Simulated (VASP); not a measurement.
Here is a VASP 6.6.1 calculation.

File INCAR:

```
SYSTEM = Al4Pt
PREC = Accurate
ENCUT = 520
EDIFF = 1E-7
ISMEAR = 0
SIGMA = 0.1
LREAL = .False.
LASPH = .True.
NELM = 80
ALGO = Fast
ISIF = 2
LWAVE = .False.
LCHARG = .False.
GGA = PE
NBANDS = 19
```

File KPOINTS:

```
regular mesh
0
Gamma
  12 12 8
  0 0 0
```

POSCAR

```
Al4Pt
1.0
    4.2954438141      0.0000000000      0.0000000000
   -2.1477219070      3.7199634635      0.0000000000
    0.0000000000      0.0000000000      5.4551536058
Al Pt
4 1
Direct
    0.3333333333      0.6666666667      0.2360857584
    0.3333333333      0.6666666667      0.7639142416
    0.6666666667      0.3333333333      0.0000000000
    0.0000000000      0.0000000000      0.5000000000
    0.6666666667      0.3333333333      0.5000000000
```

Potentials or basis: VASP PAW PBE potentials, release 64 (Al, Pt).

Run with:

```console
$ cat potpaw_PBE.64/Al/POTCAR potpaw_PBE.64/Pt/POTCAR > POTCAR
$ mpirun -np 1 vasp_std > vasp.out
```

(1) Predict the largest force.

(2) What does it give for the band gap on the k mesh?

Results:

(1) 0.006 eV/Å.

(2) zero (bands 11 and 12 overlap by 1.62 eV).

Caveat: spin-orbit coupling is left out, which moves the levels of the heavy elements.

Timing: the PBE single point behind this (5 atoms in its input) took 2.3 min (wall time) on one MPI rank of Intel Xeon Platinum 8375C (Ice Lake). The host was shared, so the time is rough.
